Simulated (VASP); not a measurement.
Write the native input for VASP 6.6.1 that does the following.

| Quantity | Value |
| --- | --- |
| Task | single point |
| Functional | LDA |
| Potentials or basis | VASP PAW LDA potentials, release 64 (Sc_sv, Ga_d) |
| Cutoff | 520 eV |
| k mesh | 9 × 9 × 9 |
| Occupations | fermi-dirac, width 0.05 eV |
| Spin | no spin polarisation |
| Dipole correction | no |
| Further INCAR settings | ALGO = Normal; EDIFF = 1e-06; NBANDS = 33 |

The structure of ScGa3 lies in POSCAR:

```
ScGa3
1.0
    4.0540500000      0.0000000000      0.0000000000
    0.0000000000      4.0540500000      0.0000000000
    0.0000000000      0.0000000000      4.0950000000
Sc Ga
1 3
Direct
    0.0000000000      0.0000000000      0.0000000000
    0.0000000000      0.5000000000      0.5000000000
    0.5000000000      0.0000000000      0.5000000000
    0.5000000000      0.5000000000      0.0000000000
```

This cell differs from its parent crystal: equal xx and yy strain of -1 %.

These files were run (other wordings do the same):

INCAR

```
PREC = Accurate
ENCUT = 520
EDIFF = 1E-6
ISMEAR = -1
SIGMA = 0.05
LREAL = F
LASPH = T
NELM = 60
ALGO = Normal
ISIF = 2
LWAVE = F
LCHARG = F
GGA = CA
NBANDS = 33
```

KPOINTS

```
regular mesh
0
Gamma
  9 9 9
```

Potentials or basis: VASP PAW LDA potentials, release 64 (Sc_sv, Ga_d).

Command:

```sh
$ cat potpaw_LDA.64/Sc_sv/POTCAR potpaw_LDA.64/Ga_d/POTCAR > POTCAR
$ mpirun -np 1 vasp_std > vasp.out
```

It gave:

```yaml
Pressure: -3.8 GPa
Band_gap_on_the_k_mesh: zero (bands 25 and 26 overlap by 3.20 eV)
```

Caveat: the cell differs from its parent crystal (equal xx and yy strain of -1 %); the cell stands under tension.

It took 2.9 min on 1 thread of Intel(R) Xeon(R) Platinum 8375C CPU @ 2.90GHz (Ice Lake), on a shared host, peak memory 0.25 GiB.
